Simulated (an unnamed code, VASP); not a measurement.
# Two plane-wave programs on TiBH

```
Ti B H
1.0
     3.05324    0.00000    0.00000
    -1.52662    2.64418    0.00000
     0.00000    0.00000    5.81503
Ti B H
2 2 2
Direct
  0.00000 0.00000 0.73564
  0.00000 0.00000 0.26436
  0.33333 0.66667 0.00000
  0.66667 0.33333 0.00000
  0.33333 0.66667 0.50000
  0.66667 0.33333 0.50000
```

Alike in both runs: functional PBE; k mesh 15 × 15 × 6; occupations gaussian, width 0.1 eV; no spin polarisation.

The unnamed code relaxed the structure, and its values are those at the end. VASP's run is a single point on that final structure, the one shown.

|  | VASP | unnamed code |
| --- | --- | --- |
| version | VASP 6.6.1 | unnamed code |
| potentials or method | VASP PAW PBE potentials, release 64 (Ti_sv, B, H) | scalar-relativistic, plane waves, PAW |
| plane-wave cutoff (eV) | 520 | 420 |
| valence electrons in the cell | 32 | 32 |

|  | VASP | unnamed code | unnamed code less VASP |
| --- | --- | --- | --- |
| gap on the k mesh at the Fermi level (eV) | none | none | - |
| pressure (GPa) | 0.0 | 0.0 | -0.04 |
| rms of the force components (eV/Å) | 0.007 | 0.000 | -0.0067 |

A gap of «none» marks a metal or a gap that the smearing closes. With one functional, cell and mesh, what is left measures potentials, basis and numerics.

How long it took:

- unnamed code: 34 s of wall time on 1 thread of an Arm Neoverse V1, started by `dft run input.yaml --threads 1 --pin off --max-ram 2048MiB --backend cpu --events-out ev --progress --plain --runs-dir out`.

Each time is that of a single run on a shared host, so it is rough. The unnamed code's time covers its whole relaxation, of 5 steps. The unnamed code was a development build.
